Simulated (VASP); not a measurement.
Input of a VASP 6.6.1 run:

Contents of INCAR:

```
PREC     = Accurate       # precision mode
ENCUT    = 520            # plane-wave cutoff, eV
EDIFF    = 1E-6           # SCF threshold, eV
ISMEAR   = -1             # smearing method
SIGMA    = 0.01           # smearing width, eV
LREAL    = False          # projectors in reciprocal space
LASPH    = True           # aspherical terms in the spheres
NELM     = 120            # most SCF steps
ALGO     = Normal         # electronic algorithm
ISIF     = 2              # what is computed and relaxed
LWAVE    = False          # write WAVECAR
LCHARG   = True           # write CHGCAR
GGA      = PE             # functional
LELF     = True           # ELF
LVHAR    = True         
NBANDS   = 105            # bands
GGA_COMPAT= False
```

File KPOINTS:

```
Automatic mesh
0
Gamma
  1 1 1
```

The input POSCAR:

```
Ti7BeO15
1.0
    4.6435389800      4.6435389800      0.0000000000
   -4.6435389800      4.6435389800      0.0000000000
    0.0000000000      0.0000000000      5.9273749100
Ti Be O
7 1 15
Direct
    0.0020463918      0.4963876711     -0.0344771510
    0.4856723524      0.0242529460     -0.0562881554
   -0.0021810951      0.0180121240      0.2067470033
    0.0105318379      0.4778036772      0.4578315091
    0.4976229359      0.0128767090      0.4636408261
   -0.0092948504     -0.0431429565      0.7105644681
    0.5052134827      0.5399652099      0.7282373843
    0.5893090403      0.5974513215      0.2436201560
    0.1878160179      0.4643152581      0.2449470503
    0.6973134099      0.0359195865      0.2607648451
   -0.0080209298      0.1981440242     -0.0141094500
   -0.0048556715      0.7943881845      0.0337225168
    0.4957359053      0.6474510094      0.0124410892
    0.3042665316      0.0367834750      0.2425716311
    0.7893281430      0.4784882844      0.2667521498
    0.1982497625      0.5090915593      0.7548496709
    0.6980934184     -0.0463015387      0.7804149510
   -0.0003918348      0.1785975101      0.5307039031
    0.5054499403      0.7077038686      0.4665159606
   -0.0024768824      0.7800717331      0.4878856229
    0.4920975165      0.2547927357      0.6553943456
    0.2878021496     -0.0530333655      0.7693417523
    0.7888512438      0.5079743080      0.7693096977
```

Potentials or basis: VASP PAW PBE potentials, release 64 (Ti_sv, Be, O).

Run with:

```bash
$ cat potpaw_PBE.64/Ti_sv/POTCAR potpaw_PBE.64/Be/POTCAR potpaw_PBE.64/O/POTCAR > POTCAR
$ mpirun -np 1 vasp_gam > vasp.out
```

(1) Estimate the pressure.

(2) What does it give for the largest force?

Answers

(1) 3.5 GPa.

(2) 1.103 eV/Å.

Caveat: the k points lie up to 1.06 Å⁻¹ apart, too coarse for converged energies, forces and pressures.

Cost: the PBE single point behind this (23 atoms in its input) needed 1.9 min on one MPI rank of Intel Xeon 8481C. The host was shared with other jobs, which can slow a run.
